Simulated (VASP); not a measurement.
Crystal: Ca2C.

```xyz
3
Lattice="0.0000 3.1418 3.1418 3.1418 0.0000 3.1418 3.1418 3.1418 0.0000" Properties=species:S:1:pos:R:3 pbc="T T T"
C     0.0000    0.0000    0.0000
Ca    1.5709    1.5709    1.5709
Ca    4.7127    4.7127    4.7127
```

| Quantity | Value |
| --- | --- |
| Program | VASP 6.6.1 |
| Task | relaxation of cell and atoms |
| Functional | LDA |
| Potentials or basis | VASP PAW LDA potentials, release 64 (C, Ca_sv) |
| Cutoff | 600 eV |
| k mesh | 6 × 6 × 6 |
| Occupations | fermi-dirac, width 0.02 eV |
| Spin | no spin polarisation |

At the start: pressure -4.1 GPa; volume 20.67 Å³/atom.

Problem. Where does the relaxation end?

Solution. Over 3 steps the energy falls by 20.8 meV/atom and the volume is 19.16 Å³/atom (-7.3 %); space group Fm-3m (No. 225, to 0.1 Å) before and after.

Step by step:
| step | energy change (eV) | largest force (eV/Å) | pressure (GPa) | volume (Å³) |
| --- | --- | --- | --- | --- |
| 1 | 0.0000 | 0.0000 | -4.14 | 62.02 |
| 2 | -0.0623 | 0.0000 | 0.14 | 57.35 |
| 3 | -0.0624 | 0.0000 | 0.00 | 57.48 |

Final structure:
```yaml
crystal:
  lattice:
    - [0.00000, 3.06309, 3.06309]
    - [3.06309, 0.00000, 3.06309]
    - [3.06309, 3.06309, 0.00000]
  atoms:
    - { symbol: C, position: [0.00000, 0.00000, 0.00000] }
    - { symbol: Ca, position: [0.25000, 0.25000, 0.25000] }
    - { symbol: Ca, position: [0.75000, 0.75000, 0.75000] }
```

Caveat: the structure was generated, so it needn't be the stable form of Ca2C.

Time and hardware: the LDA cell relaxation behind this (3 atoms in its input) took 52 s of wall time on one MPI rank of Intel Xeon Platinum 8488C (Sapphire Rapids). The command was `mpirun -np 1 vasp_std > vasp.out`. The host was shared with other jobs.
